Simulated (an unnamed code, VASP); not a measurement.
# MnHg in VASP and in the unnamed code

File INCAR:

```
ALGO = Normal
EDIFF = 1E-6
ENCUT = 520
GGA = PE
ISIF = 2
ISMEAR = -1
ISPIN = 2
LASPH = T
LCHARG = F
LMAXMIX = 4
LORBIT = 11
LREAL = F
LWAVE = F
MAGMOM = 0 0.45
NBANDS = 24
NELM = 150
PREC = Accurate
SIGMA = 0.1
```

Contents of KPOINTS:

```
k-points
0
Gamma
  9 9 9
```

POSCAR

```
MnHg
1.0
    3.2880000000      0.0000000000      0.0000000000
    0.0000000000      3.2880000000      0.0000000000
    0.0000000000      0.0000000000      3.3130000000
Hg Mn
1 1
Direct
    0.0000000000      0.0000000000      0.0000000000
    0.5000000000      0.5000000000      0.5000000000
```

Input for the unnamed code:

```yaml
crystal:
  lattice:
    - [3.288, 0.0, 0.0]
    - [0.0, 3.288, 0.0]
    - [0.0, 0.0, 3.313]
  atoms:
    - { symbol: Hg, position: [0.0, 0.0, 0.0] }
    - { symbol: Mn, position: [0.5, 0.5, 0.5], spin: 0.45 }
magnetization:
  spin_polarized: true
hamiltonian:
  xc: pbe
  pseudopotentials: { kind: paw }
basis:
  ecutwfc: 420
kpoints:
  mp_grid: { grid: [9, 9, 9] }
scf:
  occupations: { method: fermi_dirac, width: 0.1 }
  lower_state_search: "off"
output:
  forces: true
  stress: true
```

Change from the starting cell: parallel moments scaled by 0.1, free total moment.

Alike in both runs: task single point; functional PBE; k mesh 9 × 9 × 9; occupations fermi-dirac, width 0.1 eV; collinear spin.

|  | VASP | unnamed code |
| --- | --- | --- |
| version | VASP 6.6.1 | unnamed code |
| potentials or method | VASP PAW PBE potentials, release 64 (Hg, Mn_pv) | PAW, plane waves, scalar-relativistic |
| plane-wave cutoff (eV) | 520 | 420 |
| valence electrons in the cell | 25 | 35 |

VASP gave:

| Item | Value |
| --- | --- |
| pressure (GPa) | 1.9 |
| net moment per atom (μB) | 1.91 |
| size of the moment on the site where the two differ most (μB) | 3.75 |

Q: Which values does the unnamed code return?

A: Pressure (GPa): 1.4; net moment per atom (μB): 1.91; size of the moment on the site where the two differ most (μB): 3.80.

Site moments also hang on the region over which each program counts them. VASP's potentials hold 25 valence electrons a cell and the unnamed code's 35, so a difference there can come from the potentials and not from the codes.

Spin-orbit coupling is off throughout.
